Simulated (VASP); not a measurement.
# Be2H (P6/mmm) in VASP: notebook, part 2 of 2

VASP 6.6.1.

**4. Relaxation of cell and atoms, PBE**

INCAR

```
SYSTEM = Be2H
ALGO     = Normal         ! electronic algorithm
EDIFF    = 1E-6           ! SCF threshold, eV
EDIFFG   = -0.01          ! ionic threshold
ENCUT    = 600            ! plane-wave cutoff, eV
GGA      = PE             ! functional
IBRION   = 2              ! ionic algorithm
ISIF     = 3              ! what is computed and relaxed
ISMEAR   = 0              ! smearing method
LASPH    = .TRUE.         ! aspherical terms in the spheres
LCHARG   = .FALSE.        ! write CHGCAR
LREAL    = .FALSE.        ! projectors in reciprocal space
LWAVE    = .FALSE.        ! write WAVECAR
NELM     = 60             ! most SCF steps
NSW      = 100            ! ionic steps
PREC     = Accurate       ! precision mode
SIGMA    = 0.1            ! smearing width, eV
```

KPOINTS

```
k-points
0
G
  12 12 6
  0 0 0
```

POSCAR

```
Be2H
1.0
    4.2665812837      0.0000000000      0.0000000000
   -2.1332906418      3.6949677790      0.0000000000
    0.0000000000      0.0000000000      8.0466584039
Be H
4 2
Direct
    0.5000000000      0.0000000000      0.0000000000
    0.0000000000      0.5000000000      0.0000000000
    0.5000000000      0.5000000000      0.0000000000
    0.0000000000      0.0000000000      0.0000000000
    0.0000000000      0.0000000000      0.4533353133
    0.0000000000      0.0000000000      0.5466646867
```

Potentials or basis: VASP PAW PBE potentials, release 64 (Be, H).

Run with:

```
$ cat potpaw_PBE.64/Be/POTCAR potpaw_PBE.64/H/POTCAR > POTCAR
$ mpirun -np 1 vasp_std > vasp.out
```

OUTCAR:

```text
SYSTEM = Be2H
   EDIFF = 1E-6
   EDIFFG = -0.01
   ENCUT = 600
   GGA = PE
   IBRION = 2
   ISIF = 3
   ISMEAR = 0
   LASPH = .TRUE.
   LREAL = .FALSE.
   NELM = 60
   NSW = 100
   PREC = Accurate

 ion  position               nearest neighbor table
   1  0.500  0.000  0.000-   3 2.13   3 2.13   4 2.13   4 2.13   2 2.13   2 2.13
   2  0.000  0.500  0.000-   4 2.13   4 2.13   3 2.13   3 2.13   1 2.13   1 2.13
   3  0.500  0.500  0.000-   1 2.13   1 2.13   2 2.13   2 2.13   4 2.13   4 2.13
   4  0.000  0.000  0.000-   2 2.13   2 2.13   1 2.13   1 2.13   3 2.13   3 2.13
   5  0.000  0.000  0.453-   6 0.75
   6  0.000  0.000  0.547-   5 0.75

  LATTYP: Found a hexagonal cell.
 ALAT       =     4.2665812837
 C/A-ratio  =     1.8859733048

  Lattice vectors:

 A1 = (   4.2665812837,   0.0000000000,   0.0000000000)
 A2 = (  -2.1332906418,   3.6949677790,   0.0000000000)
 A3 = (   0.0000000000,   0.0000000000,   8.0466584039)

Analysis of symmetry for initial positions (statically):
=====================================================================
 Subroutine PRICEL returns:
 Original cell was already a primitive cell.

 Routine SETGRP: Setting up the symmetry group for a
 hexagonal supercell.

 Subroutine GETGRP returns: Found 24 space group operations
[... 185 lines left out ...]
  external PRESSURE =       0.2498630 kB  Pullay stress =       0.0000000 kB
[... 107 lines left out ...]
--------------------------------------- Ionic step        4  -------------------------------------------

 number of electron      10.0000002 magnetization

 Free energy of the ion-electron system (eV)
  ---------------------------------------------------
  ext. energy  EPLUGINS =         0.00000000
  ---------------------------------------------------
  free energy    TOTEN  =       -18.68131121 eV

  energy without entropy =      -18.67145477  energy(sigma->0) =      -18.67638299

 E-fermi :  -1.7599     XC(G=0):  -5.5519

 val. band max:       -1.7874446427   @ k =   0.4167   0.0833   0.0000
 cond. band min:      -1.6822856288   @ k =   0.1667   0.1667   0.0000
 fundamental gap:      0.1051590139
 Fermi energy:        -1.7599007293

 k-point     1 :       0.0000    0.0000    0.0000
  band No.  band energies     occupation
      1      -8.1666      2.00000
      2      -7.3055      2.00000
      3      -3.0733      2.00000
      4      -2.5736      2.00000
      5      -2.5736      2.00000
      6      -2.5713      2.00000
      7       3.0977      0.00000
      8       3.7441      0.00000
      9       3.7441      0.00000
[... 265 lines left out ...]
 k-point    24 :       0.3333    0.0000    0.1667
  band No.  band energies     occupation
      1      -7.3821      2.00000
      2      -7.1356      2.00000
      3      -4.8911      2.00000
      4      -2.6422      2.00000
      5      -2.6407      2.00000
      6      -1.8621      1.85161
      7       1.6515      0.00000
      8       3.3719      0.00000
      9       4.3669      0.00000

 [... further k-points ...]

------------------------ aborting loop because EDIFF is reached ----------------------------------------

  FORCE on cell =-STRESS in cart. coord.  units (eV):
  Direction    XX          YY          ZZ          XY          YZ          ZX
  --------------------------------------------------------------------------------------
  -------------------------------------------------------------------------------------
  Total        0.0197976      0.0197976      0.0097553      0.0000000      0.0000000     -0.0000000
  in kB        0.2499886      0.2499886      0.1231825      0.0000000      0.0000000     -0.0000000
  external PRESSURE =       0.2077199 kB  Pullay stress =       0.0000000 kB
[... 21 lines left out ...]
  FREE ENERGIE OF THE ION-ELECTRON SYSTEM (eV)
  ---------------------------------------------------
  free  energy   TOTEN  =       -18.6813112123 eV

  energy  without entropy=      -18.6714547708  energy(sigma->0) =      -18.67638299

 reached required accuracy - stopping structural energy minimisation
```

Wall time 3.2 min (1 thread of Intel Xeon 8259CL, shared host); peak memory 0.31 GiB.

Results:

```yaml
Free_energy: -18.6813 eV
Relaxed_volume: 21.15 Å³/atom
Relaxed_cell: a = 4.267 Å, b = 4.267 Å, c = 8.046 Å, α = 90.00°, β = 90.00°, γ = 120.00°
Space_group_after_relaxing_to_0.1_Å: P6/mmm (No. 191)
Energy_gained_by_relaxing: 0.0 meV/atom
Ionic_steps: 4
Pressure_after_relaxing: 0.0 GPa
Largest_force_after_relaxing: 0.007 eV/Å
Band_gap_on_the_k_mesh: zero (bands 5 and 6 overlap by 3.09 eV)
```

Forces on the atoms (eV/Å):
```
Be   0.000  0.000  0.000
Be   0.000  0.000  0.000
Be   0.000  0.000  0.000
Be   0.000  0.000  0.000
H    0.000  0.000 -0.007
H    0.000  0.000  0.007
```

Final structure:
```
CELL_PARAMETERS angstrom
4.26711 0.00000 0.00000
-2.13355 3.69542 0.00000
0.00000 0.00000 8.04648
ATOMIC_POSITIONS crystal
Be 0.50000 0.00000 0.00000
Be 0.00000 0.50000 0.00000
Be 0.50000 0.50000 0.00000
Be 0.00000 0.00000 0.00000
H 0.00000 0.00000 0.45337
H 0.00000 0.00000 0.54663
```

Levels at points of the mesh, in eV from the Fermi level:
```tsv
k point	band 3	band 4	band 5	band 6	band 7	band 8
(0.00, 0.00, 0.00)	-1.31	-0.81	-0.81	-0.81	4.86	5.50
(0.50, 0.00, 0.00)	-4.48	-0.90	-0.90	1.32	1.41	5.20
(0.00, 0.00, 0.50)	-1.21	-0.81	-0.81	-0.81	4.10	5.50
(0.50, 0.00, 0.50)	-4.50	-0.90	-0.90	1.36	1.45	5.73
```

**5. The runs side by side**

| task | cell | cutoff (eV) | gap on the mesh (eV) | pressure (GPa) | relaxed volume (Å³/atom) | largest force (eV/Å) |
| --- | --- | --- | --- | --- | --- | --- |
| single point | a = 4.267, b = 4.267, c = 8.047 Å, angles 90.0, 90.0, 120.0°, 6 atoms, atomic positions A | 520 | none | 0.0 | - | - |
| relaxation of cell and atoms | relaxed from a = 4.249, b = 4.249, c = 7.291 Å, angles 90.0, 90.0, 120.0°, 6 atoms, atomic positions B | 600 | none | 0.0 | 20.79 | 0.01 |
| relaxation of cell and atoms | relaxed from a = 4.267, b = 4.267, c = 8.047 Å, angles 90.0, 90.0, 120.0°, 6 atoms, atomic positions A | 600 | none | 0.0 | 21.15 | 0.01 |

Alike in all rows: level PBE; potentials or basis VASP PAW PBE potentials, release 64 (Be, H); no spin polarisation; k mesh 12 × 12 × 6; smearing gaussian 0.1 eV.

Total energies depend on the potentials used, so only differences within one code and one set of settings carry meaning.

The gap in the log of VASP goes by the Fermi energy; the results here count the filled bands.